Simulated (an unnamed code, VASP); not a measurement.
**WS2 in VASP and in the unnamed code**

The input INCAR:

```
PREC = Accurate
ENCUT = 400
EDIFF = 1E-6
ISMEAR = 0
SIGMA = 0.04
LREAL = F
LASPH = T
NELM = 120
ALGO = Normal
ISIF = 2
LWAVE = F
LCHARG = F
LDIPOL = T
IDIPOL = 3
DIPOL = 0.5 0.5 0.582
GGA = PS
IVDW = 13
NBANDS = 64
GGA_COMPAT = F
NELMDL = -8
```

The input KPOINTS:

```
Automatic mesh
0
Gamma
  6 6 1
```

POSCAR

```
WS2
1.0
    6.2614758375      0.0000000000      0.0000000000
   -3.1307379188      5.4225971404      0.0000000000
    0.0000000000      0.0000000000     32.0176958806
S W
8 4
Direct
    0.8366013735      0.1708307408      0.5317384356
    0.8291692592      0.6657706327      0.5317384356
    0.3342293673      0.1633986265      0.5317384356
    0.3333333333      0.6666666667      0.5351677168
    0.8336367098      0.1684936810      0.6317298513
    0.8315063190      0.6651430288      0.6317298513
    0.3348569712      0.1663632902      0.6317298513
    0.3333333333      0.6666666667      0.6316229998
    0.6666666667      0.3333333333      0.5824396828
    0.6694992075      0.8356547087      0.5828940436
    0.1661555012      0.3305007925      0.5828940436
    0.1643452913      0.8338444988      0.5828940436
```

Input for the unnamed code:

```yaml
crystal:
  lattice:
    - [6.2614758375, 0.0, 0.0]
    - [-3.1307379188, 5.4225971404, 0.0]
    - [0.0, 0.0, 32.0176958806]
  atoms:
    - { symbol: S, position: [0.8366013735, 0.1708307408, 0.5317384356] }
    - { symbol: S, position: [0.8291692592, 0.6657706327, 0.5317384356] }
    - { symbol: S, position: [0.3342293673, 0.1633986265, 0.5317384356] }
    - { symbol: S, position: [0.3333333333, 0.6666666667, 0.5351677168] }
    - { symbol: W, position: [0.6666666667, 0.3333333333, 0.5824396828] }
    - { symbol: W, position: [0.6694992075, 0.8356547087, 0.5828940436] }
    - { symbol: W, position: [0.1661555012, 0.3305007925, 0.5828940436] }
    - { symbol: W, position: [0.1643452913, 0.8338444988, 0.5828940436] }
    - { symbol: S, position: [0.8336367098, 0.168493681, 0.6317298513] }
    - { symbol: S, position: [0.831506319, 0.6651430288, 0.6317298513] }
    - { symbol: S, position: [0.3348569712, 0.1663632902, 0.6317298513] }
    - { symbol: S, position: [0.3333333333, 0.6666666667, 0.6316229998] }
basis:
  ecutwfc: 420
kpoints:
  mp_grid: { grid: [6, 6, 1] }
hamiltonian:
  xc: pbesol
  dispersion: d4
  pseudopotentials: { kind: paw, paw: { folder: soft_1 } }
scf:
  occupations: { method: gaussian, width: 0.04 }
  n_extra_bands: 10
  max_iter: 160
output:
  forces: true
  eigenvalues: true
efield:
  axis: 3
  dipole_correction: true
```

Alike in both runs: task single point; functional PBEsol; dispersion D4; k mesh 6 × 6 × 1; occupations gaussian, width 0.04 eV; no spin polarisation.

```csv
,VASP,unnamed code
version,VASP 6.6.1,unnamed code
potentials or method,"VASP PAW PBE potentials, release 64 (S, W_sv), cutoff 400 eV","scalar-relativistic, plane waves, PAW"
valence electrons in the cell,104,104
```

The unnamed code gave:

| Property | Result |
| --- | --- |
| gap on the k mesh at the Fermi level (eV) | 1.89 |
| least direct gap on the mesh (eV) | 1.89 |
| rms of the force components (eV/Å) | 0.365 |

Problem. Estimate VASP's values.

Solution. gap on the k mesh at the Fermi level (eV): 1.90; least direct gap on the mesh (eV): 1.90; rms of the force components (eV/Å): 0.362.

VASP's potentials were made for PBE, not for PBEsol, and the unnamed code warns of the same on its side.

Spin-orbit coupling is off throughout.

How long it took:

- unnamed code: 2.2 s of wall time on 1 NVIDIA H100 GPU, with 4 threads of an AMD EPYC 7R13 (Zen 3).

Each time is that of a single run on a host shared with other jobs, which can slow it. A time includes anything else that the run computed. The unnamed code was a development build. These times show the scale of the cost.
